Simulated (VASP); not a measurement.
# CmSe (P-6m2) in VASP: further runs, part 2 of 2

VASP 6.6.1. Earlier steps stand in the parts before.

### 3 Single point, PBE+U, collinear spin

This run uses another cell than the first one, of 30.54 Å³/atom.

The input, INCAR:

```
SYSTEM = CmSe
  PREC = Accurate
  ENCUT = 520
  EDIFF = 1E-6
  ISMEAR = 0
  SIGMA = 0.05
  LREAL = .FALSE.
  LASPH = .TRUE.
  NELM = 150
  ALGO = Normal
  ISIF = 2
  LWAVE = .FALSE.
  LCHARG = .FALSE.
  ISPIN = 2
  MAGMOM = 7 0
  LORBIT = 11
  LMAXMIX = 6
  LDAU = .TRUE.
  LDAUTYPE = 2
  LDAUL = 3 -1
  LDAUU = 7 0
  LDAUJ = 0 0
  LDAUPRINT = 1
  GGA = PE
  NBANDS = 23
```

The input, KPOINTS:

```
regular mesh
0
G
  6 6 6
  0 0 0
```

The input, POSCAR:

```
CmSe
1.0
    4.1652809126      0.0000000000      0.0000000000
   -2.0826404563      3.6072390893      0.0000000000
    0.0000000000      0.0000000000      4.0651078046
Cm Se
1 1
Direct
    0.0000000000      0.0000000000      0.0000000000
    0.6666666667      0.3333333333      0.5000000000
```

Potentials or basis: VASP PAW PBE potentials, release 64 (Cm, Se).

The run is started by

```console
cat potpaw_PBE.64/Cm/POTCAR potpaw_PBE.64/Se/POTCAR > POTCAR
mpirun -np 1 vasp_std > vasp.out
```

OUTCAR:

```text
SYSTEM = CmSe
   PREC = Accurate
   ENCUT = 520
   EDIFF = 1E-6
   ISMEAR = 0
   LREAL = .FALSE.
   LASPH = .TRUE.
   NELM = 150
   ISIF = 2
   ISPIN = 2
   LORBIT = 11
   GGA = PE

 ion  position               nearest neighbor table
   1  0.000  0.000  0.000-   2 3.15   2 3.15   2 3.15   2 3.15   2 3.15   2 3.15
   2  0.667  0.333  0.500-   1 3.15   1 3.15   1 3.15   1 3.15   1 3.15   1 3.15

  LATTYP: Found a hexagonal cell.
 ALAT       =     4.1652809126
 C/A-ratio  =     0.9759504557

  Lattice vectors:

 A1 = (   4.1652809126,   0.0000000000,   0.0000000000)
 A2 = (  -2.0826404563,   3.6072390893,   0.0000000000)
 A3 = (   0.0000000000,   0.0000000000,   4.0651078046)

Analysis of symmetry for initial positions (statically):
=====================================================================
 Subroutine PRICEL returns:
 Original cell was already a primitive cell.

 Routine SETGRP: Setting up the symmetry group for a
 hexagonal supercell.

 Subroutine GETGRP returns: Found 12 space group operations
 (whereof 12 operations were pure point group operations)
 out of a pool of 24 trial point group operations.

The static configuration has the point symmetry D_3h.

Analysis of symmetry for dynamics (positions and initial velocities):
=====================================================================
 Subroutine PRICEL returns:
 Original cell was already a primitive cell.

 Routine SETGRP: Setting up the symmetry group for a
 hexagonal supercell.

 Subroutine GETGRP returns: Found 12 space group operations
 (whereof 12 operations were pure point group operations)
 out of a pool of 24 trial point group operations.

The dynamic configuration has the point symmetry D_3h.

Analysis of structural, dynamic, and magnetic symmetry:
=====================================================================
 Subroutine PRICEL returns:
 Original cell was already a primitive cell.

[... 165 lines left out ...]

  0.0016 -0.0000  0.0000  0.0000  0.0000 -0.0000  0.0000
 -0.0000  0.0055 -0.0000 -0.0000  0.0000 -0.0000  0.0000
  0.0000 -0.0000  0.0034 -0.0000 -0.0000  0.0000  0.0000
  0.0000 -0.0000 -0.0000  0.0022  0.0000  0.0000  0.0000
  0.0000  0.0000 -0.0000  0.0000  0.0034  0.0000  0.0000
 -0.0000 -0.0000  0.0000  0.0000  0.0000  0.0055 -0.0000
  0.0000  0.0000  0.0000  0.0000  0.0000 -0.0000  0.0014

 occupancies and eigenvectors

  o =  0.0014  v =  0.0000  0.0000  0.0000  0.0000  0.0000  0.0000  0.0000  0.0000  0.0000  0.0000 -0.0000  0.0000  0.0000 -1.0000      0.0000  0.0000  0.0000  0.0000  0.0000  0.0000  0.0000  0.0000  0.0000  0.0000  0.0000  0.0000  0.0000  0.0000
  o =  0.0016  v =  0.0000  0.0000  0.0000  0.0000  0.0000  0.0000  0.0000  1.0000  0.0000 -0.0000 -0.0000 -0.0000  0.0000  0.0000      0.0000  0.0000  0.0000  0.0000  0.0000  0.0000  0.0000  0.0000  0.0000  0.0000  0.0000  0.0000  0.0000  0.0000
  o =  0.0022  v =  0.0000  0.0000  0.0000  0.0000  0.0000  0.0000  0.0000 -0.0000 -0.0000 -0.0000 -1.0000 -0.0000  0.0000  0.0000      0.0000  0.0000  0.0000  0.0000  0.0000  0.0000  0.0000  0.0000  0.0000  0.0000  0.0000  0.0000  0.0000  0.0000
  o =  0.0034  v =  0.0000  0.0000  0.0000  0.0000  0.0000  0.0000  0.0000  0.0000 -0.0000  0.0000 -0.0000  1.0000  0.0000  0.0000      0.0000  0.0000  0.0000  0.0000  0.0000  0.0000  0.0000  0.0000  0.0000  0.0000  0.0000  0.0000  0.0000  0.0000
  o =  0.0034  v =  0.0000  0.0000  0.0000  0.0000  0.0000  0.0000  0.0000  0.0000  0.0000  1.0000 -0.0000 -0.0000 -0.0000  0.0000      0.0000  0.0000  0.0000  0.0000  0.0000  0.0000  0.0000  0.0000  0.0000  0.0000  0.0000  0.0000  0.0000  0.0000
  o =  0.0055  v =  0.0000  0.0000  0.0000  0.0000  0.0000  0.0000  0.0000  0.0000 -0.0008 -0.0000 -0.0000  0.0000 -1.0000  0.0000      0.0000  0.0000  0.0000  0.0000  0.0000  0.0000  0.0000  0.0000  0.0000  0.0000  0.0000  0.0000  0.0000  0.0000
  o =  0.0055  v =  0.0000  0.0000  0.0000  0.0000  0.0000  0.0000  0.0000  0.0000 -1.0000  0.0000  0.0000 -0.0000  0.0008  0.0000      0.0000  0.0000  0.0000  0.0000  0.0000  0.0000  0.0000  0.0000  0.0000  0.0000  0.0000  0.0000  0.0000  0.0000
  o =  0.9955  v =  0.0000  0.0000  0.0000 -0.0000 -0.0000  0.0000  1.0000  0.0000  0.0000  0.0000  0.0000  0.0000  0.0000  0.0000      0.0000  0.0000  0.0000  0.0000  0.0000  0.0000  0.0000  0.0000  0.0000  0.0000  0.0000  0.0000  0.0000  0.0000
  o =  0.9961  v = -0.0000 -0.0000  0.0000 -1.0000 -0.0000  0.0000 -0.0000  0.0000  0.0000  0.0000  0.0000  0.0000  0.0000  0.0000      0.0000  0.0000  0.0000  0.0000  0.0000  0.0000  0.0000  0.0000  0.0000  0.0000  0.0000  0.0000  0.0000  0.0000
  o =  0.9966  v =  1.0000 -0.0000 -0.0000 -0.0000 -0.0000 -0.0000 -0.0000  0.0000  0.0000  0.0000  0.0000  0.0000  0.0000  0.0000      0.0000  0.0000  0.0000  0.0000  0.0000  0.0000  0.0000  0.0000  0.0000  0.0000  0.0000  0.0000  0.0000  0.0000
  o =  0.9970  v =  0.0000  0.0000  0.0000  0.0000 -1.0000 -0.0000 -0.0000  0.0000  0.0000  0.0000  0.0000  0.0000  0.0000  0.0000      0.0000  0.0000  0.0000  0.0000  0.0000  0.0000  0.0000  0.0000  0.0000  0.0000  0.0000  0.0000  0.0000  0.0000
  o =  0.9970  v = -0.0000 -0.0000 -1.0000 -0.0000 -0.0000 -0.0000  0.0000  0.0000  0.0000  0.0000  0.0000  0.0000  0.0000  0.0000      0.0000  0.0000  0.0000  0.0000  0.0000  0.0000  0.0000  0.0000  0.0000  0.0000  0.0000  0.0000  0.0000  0.0000
  o =  0.9978  v = -0.0000 -0.9983  0.0000 -0.0000 -0.0000 -0.0578  0.0000  0.0000  0.0000  0.0000  0.0000  0.0000  0.0000  0.0000      0.0000  0.0000  0.0000  0.0000  0.0000  0.0000  0.0000  0.0000  0.0000  0.0000  0.0000  0.0000  0.0000  0.0000
  o =  0.9978  v =  0.0000 -0.0578  0.0000  0.0000 -0.0000  0.9983 -0.0000  0.0000  0.0000  0.0000  0.0000  0.0000  0.0000  0.0000      0.0000  0.0000  0.0000  0.0000  0.0000  0.0000  0.0000  0.0000  0.0000  0.0000  0.0000  0.0000  0.0000  0.0000

 number of electron      24.0000000 magnetization       7.9474059

 Free energy of the ion-electron system (eV)
  ---------------------------------------------------
  ext. energy  EPLUGINS =         0.00000000
  ---------------------------------------------------
  free energy    TOTEN  =       -23.66320186 eV

  energy without entropy =      -23.66259935  energy(sigma->0) =      -23.66290061

 E-fermi :   6.8770     XC(G=0):  -9.6986

 val. band max:        6.8687212044   @ k =   0.3333   0.3333   0.1667
 cond. band min:       6.9407856553   @ k =   0.0000   0.0000   0.1667
 fundamental gap:      0.0720644509
 Fermi energy:         6.8769585994

 spin component 1

 k-point     1 :       0.0000    0.0000    0.0000
  band No.  band energies     occupation
      1     -46.4796      1.00000
      2     -16.1541      1.00000
      3     -16.1225      1.00000
      4     -16.1225      1.00000
      5      -7.0627      1.00000
      6      -0.7200      1.00000
[... 1241 lines left out ...]
     22      14.2041      0.00000
     23      15.9663      0.00000

 [... further k-points ...]
[... 5 lines left out ...]
  --------------------------------------------------------------------------------------
  -------------------------------------------------------------------------------------
  Total       -2.5897584     -2.5897584     -2.4339301      0.0000000      0.0000000      0.0000000
  in kB      -67.9326477    -67.9326479    -63.8450726      0.0000000      0.0000000      0.0000000
  external PRESSURE =     -66.5701227 kB  Pullay stress =       0.0000000 kB

 VOLUME and BASIS-vectors are now :
 -----------------------------------------------------------------------------
  energy-cutoff  :      520.00
  volume of cell :       61.08
      direct lattice vectors                 reciprocal lattice vectors
     4.165280913  0.000000000  0.000000000     0.240079846  0.138610164  0.000000000
    -2.082640456  3.607239089  0.000000000     0.000000000  0.277220327  0.000000000
     0.000000000  0.000000000  4.065107805     0.000000000  0.000000000  0.245995936

 POSITION                                       TOTAL-FORCE (eV/Angst)
 -----------------------------------------------------------------------------------
      0.00000      0.00000      0.00000         0.000000      0.000000      0.000000
      2.08264      1.20241      2.03255        -0.000000     -0.000000      0.000000
 -----------------------------------------------------------------------------------
    total drift:                               -0.000000      0.000000      0.000000

  FREE ENERGIE OF THE ION-ELECTRON SYSTEM (eV)
  ---------------------------------------------------
  free  energy   TOTEN  =       -23.6632018636 eV

  energy  without entropy=      -23.6625993472  energy(sigma->0) =      -23.66290061

 total charge

# of ion       s       p       d       f       tot
--------------------------------------------------
    1        2.143   6.204   0.680   6.984  16.011
    2        1.437   2.380   0.020   0.000   3.838
--------------------------------------------------
tot          3.580   8.584   0.700   6.984  19.848

 magnetization (x)

# of ion       s       p       d       f       tot
--------------------------------------------------
    1        0.047  -0.089   0.387   6.940   7.284
    2       -0.004  -0.088   0.014   0.000  -0.078
--------------------------------------------------
tot          0.043  -0.177   0.401   6.940   7.206
```

stdout:

```text
POSCAR found type information on POSCAR CmSe
 POSCAR found :  2 types and       2 ions
 scaLAPACK will be used
 LDA part: xc-table for (Slater+PW92), standard interpolation
 POSCAR, INCAR and KPOINTS ok, starting setup
 FFT: planning ... GRIDC
 FFT: planning ... GRID_SOFT
 FFT: planning ... GRID
 WAVECAR not read
 entering main loop
```

It took 77 s on 1 thread of Intel Xeon Platinum 8259CL at 2.50GHz (Skylake/Cascade Lake), shared host; peak memory 0.25 GiB.

What came out:

```
Free energy                                           : -23.6632 eV
Pressure                                              : -6.7 GPa
Net moment                                            : 7.95 μB per cell
Site moments                                          : Cm +7.28; Se -0.08 μB
Valence electrons inside the program's atomic spheres : Cm 16.01; Se 3.84
```

Eigenvalues of the final occupation matrices:
```tsv
site	spin	trace	eigenvalues
site 1 f	1	6.98	1.00 1.00 1.00 1.00 1.00 1.00 1.00
site 1 f	2	0.02	0.00 0.00 0.00 0.00 0.00 0.01 0.01
```

Caveat: the magnetic or orbital state may not be the lowest; the cell stands under tension; spin-orbit coupling is left out, which moves the levels of the heavy elements.
